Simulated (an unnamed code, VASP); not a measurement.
**TaN: VASP beside the unnamed code**

The input POSCAR:

```
TaN
1.0
    5.2392842521      0.0000000000      0.0000000000
   -2.6196421261      4.5373532600      0.0000000000
    0.0000000000      0.0000000000      2.9047770841
Ta N
3 3
Direct
    0.0000000000      0.0000000000      0.0000000000
    0.3333333333      0.6666666667      0.5000000000
    0.6666666667      0.3333333333      0.5000000000
    0.5000000000      0.0000000000      0.0000000000
    0.5000000000      0.5000000000      0.0000000000
    0.0000000000      0.5000000000      0.0000000000
```

INCAR.step1

```
  ALGO = Normal
  EDIFF = 1E-4
  ENCUT = 520
  GGA = PE
  ISMEAR = 0
  LASPH = T
  LCHARG = F
  LREAL = F
  LWAVE = T
  NBANDS = 33
  NELM = 80
  PREC = Accurate
  SIGMA = 0.15
```

INCAR.step2

```
  ALGO = Normal
  EDIFF = 1E-6
  ENCUT = 520
  ISIF = 2
  ISMEAR = 0
  ISTART = 1
  LASPH = T
  LCHARG = F
  LMIXTAU = T
  LREAL = F
  LWAVE = F
  METAGGA = R2SCAN
  NBANDS = 33
  NELM = 80
  PREC = Accurate
  SIGMA = 0.15
```

Contents of KPOINTS:

```
k-points
0
Gamma
  12 12 16
```

Input for the unnamed code:

```yaml
crystal:
  lattice:
    - [5.2392842517, 0.0, 0.0]
    - [-2.6196421259, 4.5373532597, 0.0]
    - [0.0, 0.0, 2.9047770792]
  atoms:
    - { symbol: Ta, position: [0.0, 0.0, 0.0] }
    - { symbol: Ta, position: [0.3333333333, 0.6666666667, 0.5] }
    - { symbol: Ta, position: [0.6666666667, 0.3333333333, 0.5] }
    - { symbol: "N", position: [0.5, 0.0, 0.0] }
    - { symbol: "N", position: [0.5, 0.5, 0.0] }
    - { symbol: "N", position: [0.0, 0.5, 0.0] }
basis:
  ecutwfc: 500
kpoints:
  mp_grid: { grid: [12, 12, 16] }
hamiltonian:
  xc: r2scan
scf:
  occupations: { method: gaussian, width: 0.15 }
output:
  forces: true
  stress: true
  eigenvalues: true
```

Alike in both runs: task single point; functional r2SCAN; k mesh 12 × 12 × 16; occupations gaussian, width 0.15 eV; no spin polarisation.

|  | VASP | unnamed code |
| --- | --- | --- |
| version | VASP 6.6.1 | unnamed code |
| potentials or method | VASP PAW PBE potentials, release 64 (Ta_pv, N) | scalar-relativistic, plane waves, PAW |
| plane-wave cutoff (eV) | 520 | 500 |
| valence electrons in the cell | 48 | 54 |

```tsv
	VASP	unnamed code	unnamed code less VASP
gap on the k mesh at the Fermi level (eV)	none	none	-
pressure (GPa)	1.6	0.0	-1.65
traceless stress, the component that is largest in VASP (GPa)	0.68	0.49	-0.199
```

VASP's potentials were made for PBE, not for r2SCAN. A gap of «none» marks a metal or a gap that the smearing closes. VASP's potentials hold 48 valence electrons a cell and the unnamed code's 54, so a difference there can come from the potentials and not from the codes.

Spin-orbit coupling is off throughout.

Cost of the runs:

|  | VASP | unnamed code |
| --- | --- | --- |
| wall time | not given | 43 s |
| run on | 1 core | 2 threads |
| processor | Intel Xeon 6975P-C (Granite Rapids) | Intel Xeon at 2.5 GHz (Skylake/Cascade Lake) |
| launch command | `mpirun -np 1 vasp_std > vasp.out` | `dft run input.yaml --threads 2 --pin off --max-ram 5120MiB --backend cpu --events-out ev --progress --plain --runs-dir out` |

Each run was timed once on a shared host, so it is rough. A run may also have computed things that aren't shown. The unnamed code was a development build. These times show the scale of the cost.
